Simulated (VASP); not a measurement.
# LiCl (Fm-3m) in VASP: notebook, part 2 of 2

VASP 6.6.1.

## 4. Vibrations by perturbation theory, LDA

This run uses another cell than the first one, of 16.78 Å³/atom, 1.352 times its volume.

Contents of INCAR:

```
SYSTEM = LiCl
PREC     = Accurate       ! precision mode
ENCUT    = 520            ! plane-wave cutoff, eV
EDIFF    = 1E-8           ! SCF threshold, eV
ISMEAR   = 0              ! smearing method
SIGMA    = 0.01           ! smearing width, eV
LREAL    = .FALSE.        ! projectors in reciprocal space
LASPH    = .TRUE.         ! aspherical terms in the spheres
NELM     = 80             ! most SCF steps
ALGO     = Normal         ! electronic algorithm
ISIF     = 2              ! what is computed and relaxed
LWAVE    = .FALSE.        ! write WAVECAR
LCHARG   = .FALSE.        ! write CHGCAR
GGA      = CA             ! functional
IBRION   = 8              ! ionic algorithm
NSW      = 1              ! ionic steps
LEPSILON = .TRUE.         ! dielectric tensor by DFPT
```

Contents of KPOINTS:

```
Automatic mesh
0
G
  8 8 8
  0 0 0
```

Contents of POSCAR:

```
LiCl
1.0
    0.0000000000      2.5603000000      2.5603000000
    2.5603000000      0.0000000000      2.5603000000
    2.5603000000      2.5603000000      0.0000000000
Li Cl
1 1
Direct
    0.0000000000      0.0000000000      0.0000000000
    0.5000000000      0.5000000000      0.5000000000
```

Potentials or basis: VASP PAW LDA potentials, release 64 (Li_sv, Cl).

Started as:

```bash
$ cat potpaw_LDA.64/Li_sv/POTCAR potpaw_LDA.64/Cl/POTCAR > POTCAR
$ mpirun -np 1 vasp_std > vasp.out
```

OUTCAR:

```text
SYSTEM = LiCl
   PREC = Accurate
   ENCUT = 520
   EDIFF = 1E-8
   ISMEAR = 0
   LREAL = .FALSE.
   LASPH = .TRUE.
   NELM = 80
   ISIF = 2
   GGA = CA
   IBRION = 8
   NSW = 1
   LEPSILON = .TRUE.

 ion  position               nearest neighbor table
   1  0.000  0.000  0.000-   2 2.56   2 2.56   2 2.56   2 2.56   2 2.56   2 2.56
   2  0.500  0.500  0.500-   1 2.56   1 2.56   1 2.56   1 2.56   1 2.56   1 2.56

[... 618 lines left out ...]
      2.560300  2.560300  2.560300     0.409212    0.000000    0.000000
[... 21 lines left out ...]
   6 f/i=    0.015450 THz     0.097072 2PiTHz    0.515341 cm-1     0.063894 meV
             X         Y         Z           dx          dy          dz
      0.000000  0.000000  0.000000     0.000000   -0.409212   -0.000180
      2.560300  2.560300  2.560300     0.000000   -0.912439   -0.000402

--------------------------------------------------------------------------------------------------------

 MACROSCOPIC STATIC DIELECTRIC TENSOR IONIC CONTRIBUTION
 ------------------------------------------------------
          13.275141     0.000000     0.000000
           0.000000    13.275141     0.000000
           0.000000     0.000000    13.275141
 ------------------------------------------------------

 ELASTIC MODULI CONTR FROM IONIC RELAXATION (kBar)
 Direction    XX          YY          ZZ          XY          YZ          ZX
 --------------------------------------------------------------------------------
 XX           0.0000      0.0000      0.0000      0.0000      0.0000      0.0000
 YY           0.0000      0.0000      0.0000      0.0000      0.0000      0.0000
 ZZ           0.0000      0.0000      0.0000      0.0000      0.0000      0.0000
 XY           0.0000      0.0000      0.0000      0.0000      0.0000      0.0000
 YZ           0.0000      0.0000      0.0000      0.0000      0.0000      0.0000
 ZX           0.0000      0.0000      0.0000      0.0000      0.0000      0.0000
 --------------------------------------------------------------------------------

 PIEZOELECTRIC TENSOR IONIC CONTR  for field in x, y, z        (C/m^2)
          XX          YY          ZZ          XY          YZ          ZX
  --------------------------------------------------------------------------------
  x     0.00000     0.00000     0.00000     0.00000     0.00000     0.00000
  y     0.00000     0.00000     0.00000     0.00000     0.00000     0.00000
  z     0.00000     0.00000     0.00000     0.00000     0.00000     0.00000
```

Run time: 1.9 min. Hardware: 1 thread of Intel Xeon 6975P-C (Granite Rapids), shared host; peak memory 0.18 GiB.

What came out:

```yaml
Electronic_dielectric_tensor_diagonal: 3.05
Born_charges_mean_of_the_diagonal: Li +1.18; Cl -1.18 e
Highest_phonon_frequency_at_Γ_LO-TO_splitting_left_out: 162 cm⁻¹
```

Phonon frequencies in cm⁻¹ (negative: imaginary):
```
              q point           frequencies
(0.000, 0.000, 0.000)  -1 -1 -1 162 162 162
```

Electronic dielectric tensor:
```
3.05 0.00 0.00
0.00 3.05 0.00
0.00 0.00 3.05
```

Born effective charge tensors (e):
atom 1, Li
```
1.18 0.00 0.00
0.00 1.18 0.00
0.00 0.00 1.18
```
atom 2, Cl
```
-1.18  0.00  0.00
 0.00 -1.18  0.00
 0.00  0.00 -1.18
```

Caveat: the cell wasn't relaxed at this level first, which shifts response properties; the cutoff is under 1.25 times the usual one of these potentials, so pressure, stress and relaxed cells hold a basis-set (Pulay) error.

## 5. Elastic constants, LDA

Contents of INCAR:

```
SYSTEM = LiCl
  ALGO = Normal
  EDIFF = 1E-8
  ENCUT = 600
  GGA = CA
  IBRION = 6
  ISIF = 3
  ISMEAR = 0
  LASPH = .TRUE.
  LCHARG = .FALSE.
  LREAL = .FALSE.
  LWAVE = .FALSE.
  NBANDS = 12
  NELM = 80
  NFREE = 2
  NSW = 1
  POTIM = 0.015
  PREC = Accurate
  SIGMA = 0.01
```

Contents of KPOINTS:

```
k-points
0
G
  8 8 8
  0 0 0
```

Contents of POSCAR:

```
LiCl
1.0
    0.0000000000      2.3153000000      2.3153000000
    2.3153000000      0.0000000000      2.3153000000
    2.3153000000      2.3153000000      0.0000000000
Li Cl
1 1
Direct
    0.0000000000      0.0000000000      0.0000000000
    0.5000000000      0.5000000000      0.5000000000
```

Started as:

```bash
$ cat potpaw_LDA.64/Li_sv/POTCAR potpaw_LDA.64/Cl/POTCAR > POTCAR
$ mpirun -np 1 vasp_std > vasp.out
```

Wall time 2.5 min (1 thread of Intel Xeon 6975P-C (Granite Rapids), shared host); peak memory 0.21 GiB.

The run converged. Its results:

- Elastic constants C11, C12, C44: 191, 44, 42 GPa
- Voigt bulk modulus: 93 GPa
- Highest phonon frequency at Γ, LO-TO splitting left out: 374 cm⁻¹

Phonon frequencies in cm⁻¹ (negative: imaginary):
| q point | frequencies |
| --- | --- |
| (0.000, 0.000, 0.000) | 0 0 0 374 374 374 |

Elastic tensor in Voigt notation (GPa, in the Cartesian axes of the cell as first typed):
```
191  44  44   0   0   0
 44 191  44   0   0   0
 44  44 191   0   0   0
  0   0   0  42   0   0
  0   0   0   0  42   0
  0   0   0   0   0  42
```

Clamped-ion elastic tensor (GPa):
```
191  44  44   0   0   0
 44 191  44   0   0   0
 44  44 191   0   0   0
  0   0   0  42   0   0
  0   0   0   0  42   0
  0   0   0   0   0  42
```

Pressure term: the cell is under a pressure of 13.4 GPa, the mean of the first three numbers on OUTCAR's first "in kB" line. By the convention of its IBRION = 6 tables, VASP leaves the pressure out of the nine constants of the upper-left block (C11, C12, …, C33). The slopes of stress against strain, which give the moduli and decide stability, include it. So 13.4 GPa was added to those nine, and the others, such as C44, are unchanged. That makes C11 191 GPa in place of 177, and the Voigt bulk modulus 93 GPa in place of 80.

Caveat: the cell is under stress, which shifts elastic constants; the cutoff is under 1.25 times the usual one of these potentials, so pressure, stress and relaxed cells hold a basis-set (Pulay) error.

## 6. Elastic constants, LDA

This run uses another cell than the first one, of 15.65 Å³/atom, 1.261 times its volume.

Contents of INCAR:

```
PREC     = Accurate       # precision mode
ENCUT    = 600            # plane-wave cutoff, eV
EDIFF    = 1E-8           # SCF threshold, eV
ISMEAR   = 0              # smearing method
SIGMA    = 0.01           # smearing width, eV
LREAL    = False          # projectors in reciprocal space
LASPH    = True           # aspherical terms in the spheres
NELM     = 60             # most SCF steps
ALGO     = Normal         # electronic algorithm
ISIF     = 3              # what is computed and relaxed
LWAVE    = False          # write WAVECAR
LCHARG   = True           # write CHGCAR
GGA      = CA             # functional
IBRION   = 6              # ionic algorithm
NFREE    = 2            
POTIM    = 0.015          # step
NSW      = 1              # ionic steps
```

Contents of KPOINTS:

```
Automatic mesh
0
Gamma
  8 8 8
```

Contents of POSCAR:

```
LiCl
1.0
    0.0000000000      2.5014000000      2.5014000000
    2.5014000000      0.0000000000      2.5014000000
    2.5014000000      2.5014000000      0.0000000000
Li Cl
1 1
Direct
    0.0000000000      0.0000000000      0.0000000000
    0.5000000000      0.5000000000      0.5000000000
```

Potentials or basis: VASP PAW LDA potentials, release 64 (Li_sv, Cl).

Started as:

```bash
$ cat potpaw_LDA.64/Li_sv/POTCAR potpaw_LDA.64/Cl/POTCAR > POTCAR
$ mpirun -np 1 vasp_std > vasp.out
```

Run time: 2 min. Hardware: 1 thread of Intel Xeon 6975P-C (Granite Rapids), shared host; peak memory 0.21 GiB.

The run converged. Its results:

| Property | Result |
| --- | --- |
| Elastic constants C11, C12, C44 | 68, 21, 27 GPa |
| Voigt bulk modulus | 37 GPa |
| Highest phonon frequency at Γ, LO-TO splitting left out | 212 cm⁻¹ |

Phonon frequencies in cm⁻¹ (negative: imaginary):
| q point | frequencies |
| --- | --- |
| (0.000, 0.000, 0.000) | -1 -1 -1 212 212 212 |

Elastic tensor in Voigt notation (GPa, in the Cartesian axes of the cell as first typed):
```
68 21 21  0  0  0
21 68 21  0  0  0
21 21 68  0  0  0
 0  0  0 27  0  0
 0  0  0  0 27  0
 0  0  0  0  0 27
```

Clamped-ion elastic tensor (GPa):
```
68 21 21  0  0  0
21 68 21  0  0  0
21 21 68  0  0  0
 0  0  0 27  0  0
 0  0  0  0 27  0
 0  0  0  0  0 27
```

Pressure term: here the cell is under a tension of 0.97 GPa (a pressure of −0.97 GPa), so 0.97 GPa was taken from the nine constants of the upper-left block (C11, C12, …, C33). That makes C11 68 GPa in place of 69, and the Voigt bulk modulus 37 GPa in place of 38.

Caveat: the cutoff is under 1.25 times the usual one of these potentials, so pressure, stress and relaxed cells hold a basis-set (Pulay) error.
